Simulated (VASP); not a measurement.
# Si6BO16 (a cell with a defect) in VASP: single point with PBEsol

Aim: the single point of Si6BO16 (a cell with a defect) with PBEsol.

Program: VASP 6.6.1. These are calculated values, not measurements. Logs are shortened: lines on timing, memory, paths and dates and some standing lists are left out, and cuts for length are marked.

**1. The cell of the first run**

The cell holds a defect, 23 atoms: a = 5.908 Å, b = 5.908 Å, c = 5.330 Å, α = 90.00°, β = 90.00°, γ = 90.00°.

**2. Single point, PBEsol**

Input file INCAR:

```
PREC = Accurate ; ENCUT = 520
EDIFF = 1E-6 ; ISMEAR = -1
SIGMA = 0.02 ; LREAL = F
LASPH = T ; NELM = 120
ALGO = Normal ; ISIF = 2
LWAVE = F ; LCHARG = F
GGA = PS ; NELECT = 124.0
NBANDS = 78 ; GGA_COMPAT = F
```

Input file KPOINTS:

```
regular mesh
0
Gamma
  2 2 2
```

Input file POSCAR:

```
Si6BO16
1.0
   -4.1773000000     -4.1773000000      0.0000000000
    4.1773000000     -4.1773000000      0.0000000000
    0.0000000000      0.0000000000      5.3304000000
Si O B
6 16 1
Direct
    0.5000000000      0.5000000000      0.0006352386
    0.0000000000      0.5000000000      0.2500000000
    0.5000000000      0.5000000000      0.4993647614
    0.0000000000      0.5000000000      0.7500000000
    0.0000000000      0.0000000000     -0.0040730960
    0.0000000000      0.0000000000      0.5040730960
    0.1915814071      0.5000000000      0.0004953320
    0.0000000000      0.1911388665      0.2500000000
    0.8084185929      0.5000000000      0.0004953320
    0.0000000000      0.8088611335      0.2500000000
    0.1915814071      0.5000000000      0.4995046680
    0.0000000000      0.2006427474      0.7500000000
    0.8084185929      0.5000000000      0.4995046680
    0.0000000000      0.7993572526      0.7500000000
    0.6956388282      0.0000000000     -0.0440233370
    0.5000000000      0.6871459278      0.2500000000
    0.3043611718      0.0000000000     -0.0440233370
    0.5000000000      0.3128540722      0.2500000000
    0.6956388282      0.0000000000      0.5440233370
    0.5000000000      0.6897284758      0.7500000000
    0.3043611718      0.0000000000      0.5440233370
    0.5000000000      0.3102715242      0.7500000000
    0.5000000000      0.0000000000      0.7500000000
```

Potentials or basis: VASP PAW PBE potentials, release 64 (Si, O, B).

Launch:

```console
$ cat potpaw_PBE.64/Si/POTCAR potpaw_PBE.64/O/POTCAR potpaw_PBE.64/B/POTCAR > POTCAR
$ mpirun -np 1 vasp_std > vasp.out
```

OUTCAR:

```text
PREC = Accurate
   ENCUT = 520
   EDIFF = 1E-6
   ISMEAR = -1
   LREAL = F
   LASPH = T
   NELM = 120
   ISIF = 2
   GGA = PS
   NELECT = 124.0

 ion  position               nearest neighbor table
   1  0.500  0.500  0.001-  16 1.73  18 1.73  20 1.74  22 1.74   7 1.82   9 1.82   3 2.66   3 2.67

   2  0.000  0.500  0.250-   7 1.75   9 1.75  11 1.75  13 1.75   8 1.82  10 1.82   4 2.67   4 2.67

   3  0.500  0.500  0.499-  16 1.73  18 1.73  20 1.74  22 1.74  11 1.82  13 1.82   1 2.66   1 2.67

   4  0.000  0.500  0.750-   7 1.75   9 1.75  11 1.75  13 1.75  12 1.77  14 1.77   2 2.67   2 2.67

   5  0.000  0.000  0.996-   8 1.76  10 1.76  12 1.77  14 1.77  15 1.81  17 1.81   6 2.62   6 2.71

   6  0.000  0.000  0.504-   8 1.76  10 1.76  12 1.77  14 1.77  19 1.81  21 1.81   5 2.62   5 2.71

   7  0.192  0.500  0.000-   2 1.75   4 1.75   1 1.82
   8  0.000  0.191  0.250-   5 1.76   6 1.76   2 1.82
   9  0.808  0.500  0.000-   2 1.75   4 1.75   1 1.82
  10  0.000  0.809  0.250-   5 1.76   6 1.76   2 1.82
  11  0.192  0.500  0.500-   2 1.75   4 1.75   3 1.82
  12  0.000  0.201  0.750-   5 1.77   6 1.77   4 1.77
  13  0.808  0.500  0.500-   2 1.75   4 1.75   3 1.82
  14  0.000  0.799  0.750-   5 1.77   6 1.77   4 1.77
  15  0.696  0.000  0.956-  23 1.59   5 1.81
  16  0.500  0.687  0.250-   1 1.73   3 1.73
  17  0.304  0.000  0.956-  23 1.59   5 1.81
  18  0.500  0.313  0.250-   1 1.73   3 1.73
  19  0.696  0.000  0.544-  23 1.59   6 1.81
  20  0.500  0.690  0.750-   1 1.74   3 1.74  23 1.83
  21  0.304  0.000  0.544-  23 1.59   6 1.81
  22  0.500  0.310  0.750-   1 1.74   3 1.74  23 1.83
  23  0.500  0.000  0.750-  15 1.59  17 1.59  19 1.59  21 1.59  20 1.83  22 1.83

  LATTYP: Found a simple tetragonal cell.
 ALAT       =     5.9075943141
 C/A-ratio  =     0.9022962168

  Lattice vectors:

 A1 = (  -4.1773000000,  -4.1773000000,   0.0000000000)
 A2 = (   4.1773000000,  -4.1773000000,   0.0000000000)
 A3 = (   0.0000000000,   0.0000000000,   5.3304000000)

Analysis of symmetry for initial positions (statically):
=====================================================================
 Subroutine PRICEL returns:
 Original cell was already a primitive cell.

 Routine SETGRP: Setting up the symmetry group for a
 simple tetragonal supercell.

 Subroutine GETGRP returns: Found  8 space group operations
 (whereof  4 operations were pure point group operations)
 out of a pool of 16 trial point group operations.

The static configuration has the point symmetry C_2v.
 The point group associated with its full space group is D_2h.

Analysis of symmetry for dynamics (positions and initial velocities):
=====================================================================
 Subroutine PRICEL returns:
 Original cell was already a primitive cell.

 Routine SETGRP: Setting up the symmetry group for a
 simple tetragonal supercell.

 Subroutine GETGRP returns: Found  8 space group operations
 (whereof  4 operations were pure point group operations)
 out of a pool of 16 trial point group operations.

The dynamic configuration has the point symmetry C_2v.
 The point group associated with its full space group is D_2h.

 Subroutine INISYM returns: Found  8 space group operations
 (whereof  4 operations are pure point group operations),
 and found     1 'primitive' translations

----------------------------------------------------------------------------------------

                                     Primitive cell

  volume of cell :     186.0292

  direct lattice vectors                    reciprocal lattice vectors
    -4.177300000 -4.177300000  0.000000000    -0.119694540 -0.119694540  0.000000000
     4.177300000 -4.177300000  0.000000000     0.119694540 -0.119694540  0.000000000
     0.000000000  0.000000000  5.330400000     0.000000000  0.000000000  0.187603182

  length of vectors
     5.907594314  5.907594314  5.330400000     0.169273641  0.169273641  0.187603182

  position of ions in fractional coordinates (direct lattice)
     0.500000000  0.500000000  0.000635239
     0.000000000  0.500000000  0.250000000
     0.500000000  0.500000000  0.499364761
     0.000000000  0.500000000  0.750000000
     0.000000000  0.000000000  0.995926904
     0.000000000  0.000000000  0.504073096
[... 15 lines left out ...]
     0.500000000  0.310271524  0.750000000
     0.500000000  0.000000000  0.750000000

  ion indices of the primitive-cell ions
   primitive index   ion index
                 1           1
                 2           2
                 3           3
                 4           4
                 5           5
                 6           6
[... 15 lines left out ...]
                22          22
                23          23

----------------------------------------------------------------------------------------

 KPOINTS: regular mesh

Automatic generation of k-mesh.
 Grid dimensions read from file:
 generate k-points for:    2    2    2

 Generating k-lattice:

  Cartesian coordinates                     Fractional coordinates (reciprocal lattice)
    -0.059847270 -0.059847270  0.000000000     0.500000000  0.000000000  0.000000000
     0.059847270 -0.059847270  0.000000000     0.000000000  0.500000000  0.000000000
     0.000000000  0.000000000  0.093801591     0.000000000  0.000000000  0.500000000

  Length of vectors
     0.084636821  0.084636821  0.093801591

  Shift w.r.t. Gamma in fractional coordinates (k-lattice)
     0.000000000  0.000000000  0.000000000

 Subroutine IBZKPT returns following result:
 ===========================================

 Found      8 irreducible k-points:

 Following reciprocal coordinates:
            Coordinates               Weight
  0.000000  0.000000  0.000000      1.000000
  0.500000  0.000000  0.000000      1.000000
  0.000000  0.500000  0.000000      1.000000
  0.500000  0.500000  0.000000      1.000000
  0.000000  0.000000  0.500000      1.000000
  0.500000  0.000000  0.500000      1.000000
  0.000000  0.500000  0.500000      1.000000
  0.500000  0.500000  0.500000      1.000000
   k-points           NKPTS =      8   k-points in BZ     NKDIM =      8   number of bands    NBANDS=     78
   number of dos      NEDOS =    301   number of ions     NIONS =     23
   total plane-waves  NPLWV =  92160
   dimension x,y,z NGX =    48 NGY =   48 NGZ =   40
   dimension x,y,z NGXF=    96 NGYF=   96 NGZF=   80
   ions per type =               6  16   1
   NGX,Y,Z   is equivalent  to a cutoff of  13.51, 13.51, 12.48 a.u.
   NGXF,Y,Z  is equivalent  to a cutoff of  27.02, 27.02, 24.95 a.u.
 SYSTEM =  unknown system
   PREC   = accura    normal or accurate (medium, high low for compatibility)
   ISTART =      0    job   : 0-new  1-cont  2-samecut
   ICHARG =      2    charge: 1-file 2-atom 10-const
   ISPIN  =      1    spin polarized calculation?
   LNONCOLLINEAR =      F non collinear calculations
   LSORBIT =      F    spin-orbit coupling
   LASPH  =      T    aspherical Exc in radial PAW
   ENCUT  =  520.0 eV  38.22 Ry    6.18 a.u.  10.98 10.98  9.91*2*pi/ulx,y,z
   NELM   =    120;   NELMIN=  2; NELMDL= -5     # of ELM steps
   EDIFF  = 0.1E-05   stopping-criterion for ELM
   LREAL  =      F    real-space projection
   EDIFFG = 0.1E-04   stopping-criterion for IOM
   NSW    =      0    number of steps for IOM
   IBRION =     -1    ionic relax: 0-MD 1-quasi-New 2-CG
   NFREE  =      0    steps in history (QN), initial steepest desc. (CG)
   ISIF   =      2    stress and relaxation
   ISYM   =      2    0-nonsym 1-usesym 2-fastsym
   POTIM  = 0.5000    time-step for ionic-motion
   TEBEG  =    0.0;   TEEND  =   0.0 temperature during run
   PSTRESS=    0.0 pullay stress
   NELECT =     124.0000    total number of electrons
   NUPDOWN=      -1.0000    fix difference up-down
   EMIN   =  10.00;   EMAX   =-10.00  energy-range for DOS
   EFERMI =   0.00;   METHOD = LEGACY
   ISMEAR =    -1;   SIGMA  =   0.02  broadening in eV -4-tet -1-fermi 0-gaus
   EFERMI_NEDOS =   21; number of points for ismear=-14 and -15
   IALGO  =     38    algorithm
   IMIX   =      4    mixing-type and parameters
     AMIX     =   0.40;   BMIX     =  1.00
     AMIX_MAG =   1.60;   BMIX_MAG =  1.00
  volume/ion in A,a.u.               =       8.09        54.58
  Fermi-wavevector in a.u.,A,eV,Ry     =   1.430062  2.702426 27.824985  2.045079
  Thomas-Fermi vector in A             =   2.549948
   LORBIT       =      0    0 simple, 1 ext, 2 COOP (PROOUT), +10 PAW based schemes
   GGA     = PS    functional components
   LHFCALC =     F    Hartree Fock is set to
   AEXX    =    0.0000 exact exchange contribution
   IVDW    =     0    specifies the selected vdW correction
   LEPSILON=     F    determine dielectric tensor
   LRPA    =     F    only Hartree local field effects (RPA)
 non-spin polarized calculation
  energy-cutoff  :      520.00
  volume of cell :      186.03
 maximum number of plane-waves:      5032
 NGX is ok and might be reduce to    48

 number of electron     123.9999930 magnetization

 Free energy of the ion-electron system (eV)
  ---------------------------------------------------
  ext. energy  EPLUGINS =         0.00000000
  ---------------------------------------------------
  free energy    TOTEN  =      -164.61420591 eV

  energy without entropy =     -164.59733428  energy(sigma->0) =     -164.60577010

 E-fermi :   6.0636     XC(G=0): -12.1596

 val. band max:        6.0380137202   @ k =   0.5000   0.0000   0.5000
 cond. band min:       6.0659626606   @ k =   0.0000   0.0000   0.5000
 fundamental gap:      0.0279489405
 Fermi energy:         6.0636054146

 k-point     1 :       0.0000    0.0000    0.0000
  band No.  band energies     occupation
      1     -16.2290      2.00000
      2     -14.4856      2.00000
      3     -13.9347      2.00000
      4     -13.7433      2.00000
      5     -13.5760      2.00000
      6     -13.2742      2.00000
[... 66 lines left out ...]
     73      16.0480      0.00000
     74      16.5679      0.00000
[... 537 lines left out ...]
     73      16.4459      0.00000
     74      16.5854      0.00000
 [bands above 74 left out]

------------------------ aborting loop because EDIFF is reached ----------------------------------------

  FORCE on cell =-STRESS in cart. coord.  units (eV):
  Direction    XX          YY          ZZ          XY          YZ          ZX
  --------------------------------------------------------------------------------------
  -------------------------------------------------------------------------------------
  Total       16.3985523     16.3985523     13.3612918     -3.7891562      0.0000000      0.0000000
  in kB      141.2326028    141.2326028    115.0741840    -32.6341247      0.0000000      0.0000000
  external PRESSURE =     132.5131298 kB  Pullay stress =       0.0000000 kB

 VOLUME and BASIS-vectors are now :
 -----------------------------------------------------------------------------
  energy-cutoff  :      520.00
  volume of cell :      186.03
      direct lattice vectors                 reciprocal lattice vectors
    -4.177300000 -4.177300000  0.000000000    -0.119694540 -0.119694540  0.000000000
     4.177300000 -4.177300000  0.000000000     0.119694540 -0.119694540  0.000000000
     0.000000000  0.000000000  5.330400000     0.000000000  0.000000000  0.187603182

 POSITION                                       TOTAL-FORCE (eV/Angst)
 -----------------------------------------------------------------------------------
      0.00000     -4.17730      0.00339        -0.000000      0.000000     -0.020334
      2.08865     -2.08865      1.33260        -0.000000      0.000000     -0.000000
      0.00000     -4.17730      2.66181        -0.000000      0.000000      0.020334
      2.08865     -2.08865      3.99780        -0.000000     -0.000000     -0.000000
      0.00000      0.00000      5.30869        -0.000000     -0.000000     -0.008129
      0.00000      0.00000      2.68691        -0.000000      0.000000      0.008129
[... 15 lines left out ...]
     -0.79255     -3.38475      3.99780        -0.029569      0.029569     -0.000000
     -2.08865     -2.08865      3.99780        -0.000000     -0.000000     -0.000000
 -----------------------------------------------------------------------------------
    total drift:                               -0.000000      0.000000     -0.000000

  FREE ENERGIE OF THE ION-ELECTRON SYSTEM (eV)
  ---------------------------------------------------
  free  energy   TOTEN  =      -164.6142059148 eV

  energy  without entropy=     -164.5973342785  energy(sigma->0) =     -164.60577010
```

It took 2.5 min on 1 thread of Intel Xeon Platinum 8259CL at 2.50GHz (Skylake/Cascade Lake), shared host; peak memory 0.33 GiB.

Results:

| Property | Result |
| --- | --- |
| Free energy | -164.6142 eV |
| Largest force | 0.076 eV/Å |

Forces in eV/Å, atoms in the order of the input:
```
Si   0.000  0.000 -0.020
Si   0.000  0.000  0.000
Si   0.000  0.000  0.020
Si   0.000  0.000  0.000
Si   0.000  0.000 -0.008
Si   0.000  0.000  0.008
O   -0.044 -0.044  0.027
O    0.010 -0.010  0.000
O    0.044  0.044  0.027
O   -0.010  0.010  0.000
O   -0.044 -0.044 -0.027
O    0.033 -0.033  0.000
O    0.044  0.044 -0.027
O   -0.033  0.033  0.000
O    0.026  0.026  0.025
O    0.054 -0.054  0.000
O   -0.026 -0.026  0.025
O   -0.054  0.054  0.000
O    0.026  0.026 -0.025
O    0.030 -0.030  0.000
O   -0.026 -0.026 -0.025
O   -0.030  0.030  0.000
B    0.000  0.000  0.000
```

Caveat: the k points lie up to 0.59 Å⁻¹ apart; the cell carries a net charge on a neutralising background, which shifts energy and pressure; the cell is charged against a uniform background, so pressure and absolute levels hang on convention; the PAW data sets were made with another functional, which shifts forces and pressure a little.
